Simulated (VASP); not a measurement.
# GaSe4 in VASP: a series of runs, part 2 of 2

VASP 6.6.1. Earlier steps stand in the parts before.

### 3 Single point, PBE

This run uses another cell than the first one, of 22.30 Å³/atom.

INCAR reads:

```
SYSTEM = GaSe4
  PREC = Accurate
  ENCUT = 500
  EDIFF = 1E-6
  ISMEAR = 0
  SIGMA = 0.2
  LREAL = .False.
  LASPH = .True.
  NELM = 120
  ALGO = Normal
  ISIF = 2
  LWAVE = .False.
  LCHARG = .False.
  GGA = PE
  NBANDS = 26
  GGA_COMPAT = .False.
```

KPOINTS reads:

```
regular mesh
0
Gamma
  5 5 5
  0 0 0
```

POSCAR reads:

```
GaSe4
1.0
   -2.6214507624      2.6214507624      4.0561529448
    2.6214507624     -2.6214507624      4.0561529448
    2.6214507624      2.6214507624     -4.0561529448
Ga Se
1 4
Direct
    0.0000000000      0.0000000000      0.0000000000
    0.6743317647      0.6743317647      0.0000000000
    0.3256682353      0.3256682353      0.0000000000
    0.5000000000      0.0000000000      0.5000000000
    0.0000000000      0.5000000000      0.5000000000
```

Potentials or basis: VASP PAW PBE potentials, release 64 (Ga_d, Se).

Run with:

```console
cat potpaw_PBE.64/Ga_d/POTCAR potpaw_PBE.64/Se/POTCAR > POTCAR
mpirun -np 1 vasp_std > vasp.out
```

OUTCAR:

```text
SYSTEM = GaSe4
   PREC = Accurate
   ENCUT = 500
   EDIFF = 1E-6
   ISMEAR = 0
   LREAL = .False.
   LASPH = .True.
   NELM = 120
   ISIF = 2
   GGA = PE

 ion  position               nearest neighbor table
   1  0.000  0.000  0.000-   4 2.62   5 2.62   5 2.62   4 2.62   2 2.64   3 2.64
   2  0.674  0.674  0.000-   1 2.64
   3  0.326  0.326  0.000-   1 2.64
   4  0.500  0.000  0.500-   1 2.62   1 2.62
   5  0.000  0.500  0.500-   1 2.62   1 2.62

  LATTYP: Found a body centered tetragonal cell.
 ALAT       =     5.2429015248
 C/A-ratio  =     1.5472932023

  Lattice vectors:

 A1 = (  -2.6214507624,   2.6214507624,   4.0561529448)
 A2 = (   2.6214507624,  -2.6214507624,   4.0561529448)
 A3 = (   2.6214507624,   2.6214507624,  -4.0561529448)

Analysis of symmetry for initial positions (statically):
=====================================================================
 Subroutine PRICEL returns:
 Original cell was already a primitive cell.

 Routine SETGRP: Setting up the symmetry group for a
 body centered tetragonal supercell.

 Subroutine GETGRP returns: Found 16 space group operations
 (whereof 16 operations were pure point group operations)
 out of a pool of 16 trial point group operations.

The static configuration has the point symmetry D_4h.

Analysis of symmetry for dynamics (positions and initial velocities):
=====================================================================
 Subroutine PRICEL returns:
 Original cell was already a primitive cell.

 Routine SETGRP: Setting up the symmetry group for a
 body centered tetragonal supercell.

 Subroutine GETGRP returns: Found 16 space group operations
 (whereof 16 operations were pure point group operations)
 out of a pool of 16 trial point group operations.

The dynamic configuration has the point symmetry D_4h.

[... 113 lines left out ...]
   EFERMI_NEDOS =   21; number of points for ismear=-14 and -15
   IALGO  =     38    algorithm
   IMIX   =      4    mixing-type and parameters
     AMIX     =   0.40;   BMIX     =  1.00
     AMIX_MAG =   1.60;   BMIX_MAG =  1.00
  volume/ion in A,a.u.               =      22.30       150.48
  Fermi-wavevector in a.u.,A,eV,Ry     =   1.133416  2.141846 17.478490  1.284633
  Thomas-Fermi vector in A             =   2.270119
   LORBIT       =      0    0 simple, 1 ext, 2 COOP (PROOUT), +10 PAW based schemes
   GGA     = PE    functional components
   LHFCALC =     F    Hartree Fock is set to
   AEXX    =    0.0000 exact exchange contribution
   IVDW    =     0    specifies the selected vdW correction
   LEPSILON=     F    determine dielectric tensor
   LRPA    =     F    only Hartree local field effects (RPA)
 non-spin polarized calculation
 Gauss-broadening in eV      SIGMA  =   0.20
  energy-cutoff  :      500.00
  volume of cell :      111.50
 maximum number of plane-waves:      2870
   NGX = 19   NGY = 19   NGZ = 19

 number of electron      36.9999995 magnetization

 Free energy of the ion-electron system (eV)
  ---------------------------------------------------
  ext. energy  EPLUGINS =         0.00000000
  ---------------------------------------------------
  free energy    TOTEN  =       -16.01608667 eV

  energy without entropy =      -15.93214331  energy(sigma->0) =      -15.97411499

 E-fermi :   4.1806     XC(G=0):  -9.9976

 val. band max:        4.1757300316   @ k =  -0.4000  -0.4000   0.2000
 cond. band min:       4.1874236659   @ k =  -0.2000  -0.4000   0.2000
 fundamental gap:      0.0116936342
 Fermi energy:         4.1806089327

 k-point     1 :       0.0000    0.0000    0.0000
  band No.  band energies     occupation
      1     -10.9066      2.00000
      2     -10.7759      2.00000
      3     -10.6663      2.00000
      4     -10.5791      2.00000
      5     -10.5535      2.00000
      6     -10.5535      2.00000
[... 511 lines left out ...]
     25      10.9494      0.00000
     26      11.4298      0.00000

------------------------ aborting loop because EDIFF is reached ----------------------------------------

  FORCE on cell =-STRESS in cart. coord.  units (eV):
  Direction    XX          YY          ZZ          XY          YZ          ZX
  --------------------------------------------------------------------------------------
  -------------------------------------------------------------------------------------
  Total       -0.0263885     -0.0263885      0.0428012      0.0000000      0.0000000     -0.0000000
  in kB       -0.3791986     -0.3791986      0.6150482      0.0000000      0.0000000     -0.0000000
  external PRESSURE =      -0.0477830 kB  Pullay stress =       0.0000000 kB

 VOLUME and BASIS-vectors are now :
 -----------------------------------------------------------------------------
  energy-cutoff  :      500.00
  volume of cell :      111.50
      direct lattice vectors                 reciprocal lattice vectors
    -2.621450762  2.621450762  4.056152945     0.000000000  0.190734080  0.123269513
     2.621450762 -2.621450762  4.056152945     0.190734080  0.000000000  0.123269513
     2.621450762  2.621450762 -4.056152945     0.190734080  0.190734080  0.000000000

 POSITION                                       TOTAL-FORCE (eV/Angst)
 -----------------------------------------------------------------------------------
      0.00000      0.00000      0.00000         0.000000      0.000000     -0.000000
      0.00000      0.00000      5.47039        -0.000000     -0.000000     -0.010671
      0.00000      0.00000      2.64192        -0.000000     -0.000000      0.010671
      0.00000      2.62145      0.00000         0.000000      0.000000     -0.000000
      2.62145      0.00000      0.00000         0.000000      0.000000     -0.000000
 -----------------------------------------------------------------------------------
    total drift:                                0.000000      0.000000      0.000000

  FREE ENERGIE OF THE ION-ELECTRON SYSTEM (eV)
  ---------------------------------------------------
  free  energy   TOTEN  =       -16.0160866669 eV

  energy  without entropy=      -15.9321433092  energy(sigma->0) =      -15.97411499
```

stdout:

```text
POSCAR found type information on POSCAR GaSe
 POSCAR found :  2 types and       5 ions
 scaLAPACK will be used
 LDA part: xc-table for (Slater+PW92), standard interpolation
 POSCAR, INCAR and KPOINTS ok, starting setup
 FFT: planning ... GRIDC
 FFT: planning ... GRID_SOFT
 FFT: planning ... GRID
 WAVECAR not read
 entering main loop
```

It took 51 s on 1 thread of Intel Xeon 8481C, shared host; peak memory 0.25 GiB.

What came out:

```
Free energy            : -16.0161 eV
Pressure               : 0.0 GPa
Largest force          : 0.011 eV/Å
Band gap on the k mesh : zero (an odd number of electrons rules out a gap without spin polarisation)
```

Forces in eV/Å, atoms in the order of the input:
```
Ga   0.000  0.000  0.000
Se   0.000  0.000 -0.011
Se   0.000  0.000  0.011
Se   0.000  0.000  0.000
Se   0.000  0.000  0.000
```

Levels at points of the mesh, in eV from the Fermi level:
```tsv
k point	band 17	band 18	band 19	band 20	band 21	band 22
(0.00, 0.00, 0.00)	-2.48	-2.46	-1.03	1.22	2.05	2.05
```

Caveat: an odd number of electrons without spin polarisation forces a metal; a magnetic or distorted state may lie lower.

The gap in the log of VASP goes by the Fermi energy; the results here count the filled bands.